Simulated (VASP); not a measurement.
Set up this calculation in VASP 6.6.1, as the native input.

- Task: single point
- Functional: PBE
- Potentials or basis: VASP PAW PBE potentials, release 64 (Li_sv, Si, Ru_pv)
- Cutoff: 750 eV
- k mesh: 9 × 9 × 9
- Occupations: fermi-dirac, width 0.1 eV
- Spin: no spin polarisation
- Dipole correction: no
- Further INCAR settings: ALGO = Normal; EDIFF = 1e-06; NBANDS = 28

The structure of LiSi2Ru2 lies in POSCAR:

```
LiSi2Ru2
1.0
    0.0000000000      3.9397420000      0.0000000000
    3.9397420000      0.0000000000      0.0000000000
    1.9698710000      1.9698710000     -4.5026430000
Li Si Ru
1 2 2
Direct
    0.0000000000      0.0000000000      0.0000000000
    0.3750000000      0.3750000000      0.2500000000
    0.6250000000      0.6250000000      0.7500000000
    0.7500000000      0.2500000000      0.5000000000
    0.2500000000      0.7500000000      0.5000000000
```

The input as run:

INCAR

```
SYSTEM = LiSi2Ru2
  PREC = Accurate
  ENCUT = 750
  EDIFF = 1E-6
  ISMEAR = -1
  SIGMA = 0.1
  LREAL = .FALSE.
  LASPH = .TRUE.
  NELM = 120
  ALGO = Normal
  ISIF = 2
  LWAVE = .FALSE.
  LCHARG = .TRUE.
  GGA = PE
  LELF = .TRUE.
  LVHAR = .TRUE.
  NBANDS = 28
  GGA_COMPAT = .FALSE.
```

KPOINTS

```
Automatic mesh
0
G
  9 9 9
  0 0 0
```

Potentials or basis: VASP PAW PBE potentials, release 64 (Li_sv, Si, Ru_pv).

Run with:

```bash
$ cat potpaw_PBE.64/Li_sv/POTCAR potpaw_PBE.64/Si/POTCAR potpaw_PBE.64/Ru_pv/POTCAR > POTCAR
$ mpirun -np 1 vasp_std > vasp.out
```

It gave:

```yaml
Pressure: 23.8 GPa
Largest_force: 0.816 eV/Å
Band_gap_on_the_k_mesh: zero (an odd number of electrons rules out a gap without spin polarisation)
```

Caveat: the cell stands under pressure.

Run time: 4.3 min on 1 thread of Intel Xeon 8481C (shared host), peak memory 0.39 GiB.
